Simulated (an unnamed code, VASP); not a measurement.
Two plane-wave programs on LuSeBr

```
Lu Se Br
1.0
     4.52369    0.00000    0.00000
    -2.26185    3.91763    0.00000
     0.00000    0.00000    5.53174
Lu Se Br
1 1 1
Direct
  0.66667 0.33333 0.50000
  0.00000 0.00000 0.00000
  0.33333 0.66667 0.50000
```

Change from the starting cell: species swapped into the BaGaSi type (P-6m2, No. 187).

Alike in both runs: task relaxation of cell and atoms; functional PBE; k mesh 12 × 12 × 8; occupations gaussian, width 0.1 eV; no spin polarisation.

|  | VASP | unnamed code |
| --- | --- | --- |
| version | VASP 6.6.1 | unnamed code |
| potentials or method | VASP PAW PBE potentials, release 64 (Lu, Se, Br), cutoff 600 eV | scalar-relativistic, plane waves, PAW |
| valence electrons in the cell | 38 | 48 |

VASP gave:

* gap on the k mesh at the Fermi level, each at its own relaxed structure (eV): 0.10
* relaxed volume (Å³/atom): 24.89
* relaxed length of the cell vector where the two differ most in proportion (Å): 3.908

**Question.** What did the unnamed code give for the same quantities?

**Answer.** gap on the k mesh at the Fermi level, each at its own relaxed structure (eV): 0.08; relaxed volume (Å³/atom): 24.88; relaxed length of the cell vector where the two differ most in proportion (Å): 3.912.

VASP's potentials hold 38 valence electrons a cell and the unnamed code's 48, so a difference there can come from the potentials and not from the codes.

Spin-orbit coupling is off throughout. Noted on VASP's run: the volume moved by over 15 %.

Run times:

|  | VASP | unnamed code |
| --- | --- | --- |
| wall time | not given | 9.6 min |
| run on | 1 core | 1 thread |
| processor | AMD EPYC 9R45 (Zen 5) | Arm Neoverse V1 |
| launch command | `mpirun -np 1 vasp_std > vasp.out` | `dft run input.yaml --threads 1 --pin off --max-ram 2048MiB --backend cpu --events-out ev --progress --plain --runs-dir out` |

Each time is that of a single run on a shared host, so it is rough. The unnamed code's time covers its whole relaxation, of 10 steps. The unnamed code was a development build.
